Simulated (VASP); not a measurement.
# AlN in VASP: single point with PBE

Aim: the single point of AlN with PBE.

Everything below comes from runs of VASP 6.6.1. Logs are shortened: lines on timing, memory, paths and dates and some standing lists are left out, and cuts for length are marked.

**1. The cell of the first run**

The cell holds a slab with vacuum, 2 atoms: a = 3.258 Å, b = 3.258 Å, c = 28.000 Å, α = 90.00°, β = 90.00°, γ = 120.00°.

**2. Single point, PBE**

Input file INCAR:

```
SYSTEM = AlN
ALGO = Normal ; DIPOL = 0.5 0.5 0.500
EDIFF = 1E-6 ; ENCUT = 520
GGA = PE ; GGA_COMPAT = .FALSE.
IDIPOL = 3 ; ISIF = 2
ISMEAR = 0 ; LASPH = .TRUE.
LCHARG = .FALSE. ; LDIPOL = .TRUE.
LREAL = .FALSE. ; LWAVE = .FALSE.
NBANDS = 11 ; NELM = 120
NELMDL = -8 ; PREC = Accurate
SIGMA = 0.1
```

Input file KPOINTS:

```
k-points
0
G
  6 6 1
  0 0 0
```

Input file POSCAR:

```
AlN
1.0
    3.2583480477      0.0000000000      0.0000000000
   -1.6291740239      2.8218121837      0.0000000000
    0.0000000000      0.0000000000     28.0000000000
Al N
1 1
Direct
    0.3333333333      0.6666666667      0.5068571429
    0.6666666667      0.3333333333      0.4931428571
```

Potentials or basis: VASP PAW PBE potentials, release 64 (Al, N).

On the command line:

```console
> cat potpaw_PBE.64/Al/POTCAR potpaw_PBE.64/N/POTCAR > POTCAR
> mpirun -np 1 vasp_std > vasp.out
```

OUTCAR:

```text
SYSTEM = AlN
   EDIFF = 1E-6
   ENCUT = 520
   GGA = PE
   ISIF = 2
   ISMEAR = 0
   LASPH = .TRUE.
   LREAL = .FALSE.
   NELM = 120
   NELMDL = -8
   PREC = Accurate

 ion  position               nearest neighbor table
   1  0.333  0.667  0.507-   2 1.92   2 1.92   2 1.92
   2  0.667  0.333  0.493-   1 1.92   1 1.92   1 1.92

  LATTYP: Found a hexagonal cell.
 ALAT       =     3.2583480477
 C/A-ratio  =     8.5933115769

  Lattice vectors:

 A1 = (   3.2583480477,   0.0000000000,   0.0000000000)
 A2 = (  -1.6291740239,   2.8218121837,   0.0000000000)
 A3 = (   0.0000000000,   0.0000000000,  28.0000000000)

Analysis of symmetry for initial positions (statically):
=====================================================================
 Subroutine PRICEL returns:
 Original cell was already a primitive cell.

 Routine SETGRP: Setting up the symmetry group for a
 hexagonal supercell.

 Subroutine GETGRP returns: Found  6 space group operations
 (whereof  6 operations were pure point group operations)
 out of a pool of 24 trial point group operations.

The static configuration has the point symmetry C_3v.

Analysis of symmetry for dynamics (positions and initial velocities):
=====================================================================
 Subroutine PRICEL returns:
 Original cell was already a primitive cell.

 Routine SETGRP: Setting up the symmetry group for a
 hexagonal supercell.

 Subroutine GETGRP returns: Found  6 space group operations
 (whereof  6 operations were pure point group operations)
 out of a pool of 24 trial point group operations.

The dynamic configuration has the point symmetry C_3v.

 Subroutine INISYM returns: Found  6 space group operations
 (whereof  6 operations are pure point group operations),
 and found     1 'primitive' translations

----------------------------------------------------------------------------------------

                                     Primitive cell

  volume of cell :     257.4445

  direct lattice vectors                    reciprocal lattice vectors
     3.258348048  0.000000000  0.000000000     0.306903985  0.177191098  0.000000000
    -1.629174024  2.821812184  0.000000000     0.000000000  0.354382197  0.000000000
     0.000000000  0.000000000 28.000000000     0.000000000  0.000000000  0.035714286

  length of vectors
     3.258348048  3.258348048 28.000000000     0.354382197  0.354382197  0.035714286

  position of ions in fractional coordinates (direct lattice)
     0.333333333  0.666666667  0.506857143
     0.666666667  0.333333333  0.493142857

  ion indices of the primitive-cell ions
   primitive index   ion index
                 1           1
                 2           2

----------------------------------------------------------------------------------------

 KPOINTS: k-points

Automatic generation of k-mesh.
 Grid dimensions read from file:
 generate k-points for:    6    6    1

 Generating k-lattice:

  Cartesian coordinates                     Fractional coordinates (reciprocal lattice)
     0.051150664  0.029531850  0.000000000     0.166666667  0.000000000  0.000000000
     0.000000000  0.059063699  0.000000000     0.000000000  0.166666667  0.000000000
     0.000000000  0.000000000  0.035714286     0.000000000  0.000000000  1.000000000

  Length of vectors
     0.059063699  0.059063699  0.035714286

  Shift w.r.t. Gamma in fractional coordinates (k-lattice)
     0.000000000  0.000000000  0.000000000

 Subroutine IBZKPT returns following result:
 ===========================================

 Found      7 irreducible k-points:

 Following reciprocal coordinates:
            Coordinates               Weight
  0.000000  0.000000  0.000000      1.000000
  0.166667 -0.000000  0.000000      6.000000
  0.333333 -0.000000  0.000000      6.000000
  0.500000 -0.000000  0.000000      3.000000
  0.166667  0.166667  0.000000      6.000000
  0.333333  0.166667  0.000000     12.000000
  0.333333  0.333333  0.000000      2.000000
   k-points           NKPTS =      7   k-points in BZ     NKDIM =      7   number of bands    NBANDS=     11
   number of dos      NEDOS =    301   number of ions     NIONS =      2
   total plane-waves  NPLWV = 120960
   dimension x,y,z NGX =    24 NGY =   24 NGZ =  210
   dimension x,y,z NGXF=    48 NGYF=   48 NGZF=  420
   ions per type =               1   1
   NGX,Y,Z   is equivalent  to a cutoff of  12.25, 12.25, 12.47 a.u.
   NGXF,Y,Z  is equivalent  to a cutoff of  24.49, 24.49, 24.94 a.u.
 SYSTEM =  AlN
   PREC   = accura    normal or accurate (medium, high low for compatibility)
   ISTART =      0    job   : 0-new  1-cont  2-samecut
   ICHARG =      2    charge: 1-file 2-atom 10-const
   ISPIN  =      1    spin polarized calculation?
   LNONCOLLINEAR =      F non collinear calculations
   LSORBIT =      F    spin-orbit coupling
   LASPH  =      T    aspherical Exc in radial PAW
   ENCUT  =  520.0 eV  38.22 Ry    6.18 a.u.   6.06  6.06 52.06*2*pi/ulx,y,z
   NELM   =    120;   NELMIN=  2; NELMDL= -8     # of ELM steps
   EDIFF  = 0.1E-05   stopping-criterion for ELM
   LREAL  =      F    real-space projection
   EDIFFG = 0.1E-04   stopping-criterion for IOM
   NSW    =      0    number of steps for IOM
   IBRION =     -1    ionic relax: 0-MD 1-quasi-New 2-CG
   NFREE  =      0    steps in history (QN), initial steepest desc. (CG)
   ISIF   =      2    stress and relaxation
   ISYM   =      2    0-nonsym 1-usesym 2-fastsym
   POTIM  = 0.5000    time-step for ionic-motion
   TEBEG  =    0.0;   TEEND  =   0.0 temperature during run
   PSTRESS=    0.0 pullay stress
   NELECT =       8.0000    total number of electrons
   NUPDOWN=      -1.0000    fix difference up-down
   EMIN   =  10.00;   EMAX   =-10.00  energy-range for DOS
   EFERMI =   0.00;   METHOD = LEGACY
   ISMEAR =     0;   SIGMA  =   0.10  broadening in eV -4-tet -1-fermi 0-gaus
   EFERMI_NEDOS =   21; number of points for ismear=-14 and -15
   IALGO  =     38    algorithm
   IMIX   =      4    mixing-type and parameters
     AMIX     =   0.40;   BMIX     =  1.00
     AMIX_MAG =   1.60;   BMIX_MAG =  1.00
  volume/ion in A,a.u.               =     128.72       868.66
  Fermi-wavevector in a.u.,A,eV,Ry     =   0.514688  0.972618  3.604227  0.264903
  Thomas-Fermi vector in A             =   1.529768
   LORBIT       =      0    0 simple, 1 ext, 2 COOP (PROOUT), +10 PAW based schemes
   GGA     = PE    functional components
   LHFCALC =     F    Hartree Fock is set to
   AEXX    =    0.0000 exact exchange contribution
   IVDW    =     0    specifies the selected vdW correction
   LEPSILON=     F    determine dielectric tensor
   LRPA    =     F    only Hartree local field effects (RPA)
 non-spin polarized calculation
 Gauss-broadening in eV      SIGMA  =   0.10
  energy-cutoff  :      520.00
  volume of cell :      257.44
 maximum number of plane-waves:      6996
   NGX = 13   NGY = 13   NGZ =105

 number of electron       8.0000001 magnetization

 dipolmoment           0.000000      0.000000     -0.114486 electrons x Angstroem

 Free energy of the ion-electron system (eV)
  ---------------------------------------------------
  ext. energy  EPLUGINS =         0.00000000
  ---------------------------------------------------
  free energy    TOTEN  =       -13.23355266 eV

  energy without entropy =      -13.23355266  energy(sigma->0) =      -13.23355266

 E-fermi :  -4.1233     XC(G=0):  -1.5111

 val. band max:       -4.5530602109   @ k =   0.3333   0.3333   0.0000
 cond. band min:      -2.5872613553   @ k =   0.0000   0.0000   0.0000
 fundamental gap:      1.9657988555
 Fermi energy:        -4.1232646630

 k-point     1 :       0.0000    0.0000    0.0000
  band No.  band energies     occupation
      1     -17.7495      2.00000
      2      -6.8262      2.00000
      3      -5.0490      2.00000
      4      -5.0490      2.00000
      5      -2.5873      0.00000
      6      -0.2682      0.00000
      7       0.2213      0.00000
      8       0.9905      0.00000
      9       1.6973      0.00000
     10       2.1711      0.00000
     11       2.3915      0.00000

 k-point     2 :       0.1667   -0.0000    0.0000
  band No.  band energies     occupation
      1     -17.5079      2.00000
      2      -6.7071      2.00000
      3      -6.0657      2.00000
      4      -5.2575      2.00000
      5      -1.9475      0.00000
      6       0.3325      0.00000
      7       0.7980      0.00000
      8       1.5588      0.00000
      9       2.0789      0.00000
     10       2.7686      0.00000
     11       2.8488      0.00000

 k-point     3 :       0.3333   -0.0000    0.0000
  band No.  band energies     occupation
      1     -16.9484      2.00000
      2      -8.2017      2.00000
      3      -5.6308      2.00000
      4      -5.4698      2.00000
      5      -1.1050      0.00000
      6       1.5739      0.00000
      7       1.8742      0.00000
      8       2.3595      0.00000
      9       3.2132      0.00000
     10       3.5420      0.00000
     11       4.1902      0.00000

 k-point     4 :       0.5000   -0.0000    0.0000
  band No.  band energies     occupation
      1     -16.6136      2.00000
      2      -8.9952      2.00000
      3      -5.8000      2.00000
      4      -4.8411      2.00000
      5      -0.8071      0.00000
      6       0.6835      0.00000
      7       3.4992      0.00000
      8       4.2266      0.00000
      9       4.6682      0.00000
     10       4.7870      0.00000
     11       5.0398      0.00000

 k-point     5 :       0.1667    0.1667    0.0000
  band No.  band energies     occupation
      1     -17.1022      2.00000
      2      -7.6216      2.00000
      3      -5.8618      2.00000
      4      -5.7111      2.00000
      5      -1.2504      0.00000
      6       1.3878      0.00000
      7       1.8689      0.00000
      8       2.4337      0.00000
      9       2.7883      0.00000
     10       3.3911      0.00000
     11       3.7643      0.00000

 k-point     6 :       0.3333    0.1667    0.0000
  band No.  band energies     occupation
      1     -16.6261      2.00000
      2      -8.5855      2.00000
      3      -6.5543      2.00000
      4      -4.8784      2.00000
      5      -0.6588      0.00000
      6       1.6805      0.00000
      7       3.2419      0.00000
      8       3.7516      0.00000
      9       3.9927      0.00000
     10       4.6363      0.00000
     11       5.2723      0.00000

 k-point     7 :       0.3333    0.3333    0.0000
  band No.  band energies     occupation
      1     -16.4577      2.00000
      2      -8.2039      2.00000
      3      -7.7010      2.00000
      4      -4.5531      2.00000
      5      -0.2734      0.00000
      6       1.7512      0.00000
      7       3.9880      0.00000
      8       4.2474      0.00000
      9       5.6447      0.00000
     10       5.9062      0.00000
     11       6.0124      0.00000

------------------------ aborting loop because EDIFF is reached ----------------------------------------

 vacuum level on the upper side and lower side of the slab       (xc-potential included)        -1.117         1.095

  FORCE on cell =-STRESS in cart. coord.  units (eV):
  Direction    XX          YY          ZZ          XY          YZ          ZX
  --------------------------------------------------------------------------------------
  -------------------------------------------------------------------------------------
  Total       -4.1459405     -4.1459405     -0.9186015      0.0000000     -0.0000000      0.0000000
  in kB      -25.8018024    -25.8018024     -5.7168147      0.0000000     -0.0000000      0.0000000
  external PRESSURE =     -19.1068065 kB  Pullay stress =       0.0000000 kB

 VOLUME and BASIS-vectors are now :
 -----------------------------------------------------------------------------
  energy-cutoff  :      520.00
  volume of cell :      257.44
      direct lattice vectors                 reciprocal lattice vectors
     3.258348048  0.000000000  0.000000000     0.306903985  0.177191098  0.000000000
    -1.629174024  2.821812184  0.000000000     0.000000000  0.354382197  0.000000000
     0.000000000  0.000000000 28.000000000     0.000000000  0.000000000  0.035714286

 POSITION                                       TOTAL-FORCE (eV/Angst)
 -----------------------------------------------------------------------------------
     -0.00000      1.88121     14.19200         0.000000     -0.000000     -2.376028
      1.62917      0.94060     13.80800        -0.000000      0.000000      2.376028
 -----------------------------------------------------------------------------------
    total drift:                               -0.000000     -0.000000     -0.000000

  FREE ENERGIE OF THE ION-ELECTRON SYSTEM (eV)
  ---------------------------------------------------
  free  energy   TOTEN  =       -13.2335526618 eV

  energy  without entropy=      -13.2335526618  energy(sigma->0) =      -13.23355266

 vacuum level on the upper side and lower side of the slab        -0.167         2.089
```

Run time: 40 s. Hardware: 1 thread of Intel Xeon (Emerald Rapids), shared host; peak memory 0.33 GiB.

What came out:

```
Free energy            : -13.2336 eV
Largest force          : 2.376 eV/Å
Band gap on the k mesh : 1.97 eV (least direct gap 2.46 eV)
```

Forces in eV/Å, atoms in the order of the input:
```
Al   0.000  0.000 -2.376
N    0.000  0.000  2.376
```

Levels at points of the mesh, in eV from the valence-band top:
| k point | band 1 | band 2 | band 3 | band 4 | band 5 | band 6 | band 7 | band 8 |
| --- | --- | --- | --- | --- | --- | --- | --- | --- |
| (0.00, 0.00, 0.00) | -13.20 | -2.27 | -0.50 | -0.50 | 1.97 | 4.28 | 4.77 | 5.54 |
| (0.50, 0.00, 0.00) | -12.06 | -4.44 | -1.25 | -0.29 | 3.75 | 5.24 | 8.05 | 8.78 |
